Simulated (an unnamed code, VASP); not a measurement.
# Ga2As: VASP beside the unnamed code

INCAR

```
SYSTEM = Ga2As
PREC = Accurate
ENCUT = 520
EDIFF = 1E-6
ISMEAR = 0
SIGMA = 0.1
LREAL = .False.
LASPH = .True.
NELM = 100
ALGO = Fast
ISIF = 2
LWAVE = .False.
LCHARG = .False.
GGA = PE
NBANDS = 40
```

The input KPOINTS:

```
Automatic mesh
0
Gamma
  2 4 4
  0 0 0
```

The input POSCAR:

```
Ga2As
1.0
    7.6018664758      0.0000000000      0.0000000000
    0.0000000000      2.6120065071      3.0496358780
    0.0000000000     -2.6120065071      3.0496358780
Ga As
4 2
Direct
    0.5544392071      0.8357963196      0.3357963196
    0.1609982111      0.6229207876      0.1229207876
    0.4455607929      0.3357963196      0.8357963196
    0.8390017889      0.1229207876      0.6229207876
    0.1763542848      0.0391349498      0.5391349498
    0.8236457152      0.5391349498      0.0391349498
```

Input for the unnamed code:

```yaml
crystal:
  lattice:
    - [7.6018664758, 0.0, 0.0]
    - [0.0, 2.6120065071, 3.049635878]
    - [0.0, -2.6120065071, 3.049635878]
  atoms:
    - { symbol: Ga, position: [0.5544392071, 0.8357963196, 0.3357963196] }
    - { symbol: Ga, position: [0.1609982111, 0.6229207876, 0.1229207876] }
    - { symbol: Ga, position: [0.4455607929, 0.3357963196, 0.8357963196] }
    - { symbol: Ga, position: [0.8390017889, 0.1229207876, 0.6229207876] }
    - { symbol: As, position: [0.1763542848, 0.0391349498, 0.5391349498] }
    - { symbol: As, position: [0.8236457152, 0.5391349498, 0.0391349498] }
basis:
  ecutwfc: 420
kpoints:
  mp_grid: { grid: [2, 4, 4] }
hamiltonian:
  xc: pbe
scf:
  occupations: { method: gaussian, width: 0.1 }
  lower_state_search: "off"
output:
  forces: true
  stress: true
  eigenvalues: true
```

Change from the starting cell: the structure that the rattled cell fell into.

Alike in both runs: task single point; functional PBE; k mesh 2 × 4 × 4; occupations gaussian, width 0.1 eV; no spin polarisation.

```csv
,VASP,unnamed code
version,VASP 6.6.1,unnamed code
potentials or method,"VASP PAW PBE potentials, release 64 (Ga_d, As)","scalar-relativistic, plane waves, PAW"
plane-wave cutoff (eV),520,420
valence electrons in the cell,62,82
```

```csv
,VASP,unnamed code,unnamed code less VASP
gap on the k mesh at the Fermi level (eV),none,none,-
pressure (GPa),0.2,0.1,-0.11
"traceless stress, the component that is largest in VASP (GPa)",-0.58,-0.58,-0.009
rms of the force components (eV/Å),0.026,0.028,+0.0018
```

Atom by atom the forces differ by 0.003 eV/Å (rms over components). A gap of «none» marks a metal or a gap that the smearing closes. VASP's potentials hold 62 valence electrons a cell and the unnamed code's 82, so a difference there can come from the potentials and not from the codes.

The k mesh is coarse, so the values compare programs but aren't converged.

Run times:

|  | VASP | unnamed code |
| --- | --- | --- |
| wall time | not given | 2.9 s |
| run on | 1 core | 1 thread |
| processor | Intel Xeon 6975P-C (Granite Rapids) | AMD EPYC 9R45 (Zen 5) |
| launch command | `mpirun -np 1 vasp_std > vasp.out` | `dft run input.yaml --threads 1 --pin off --max-ram 2560MiB --backend cpu --events-out ev --progress --plain --runs-dir out` |

Each run was timed once on a shared host, so it is rough. A time includes anything else that the run computed. The unnamed code was a development build.
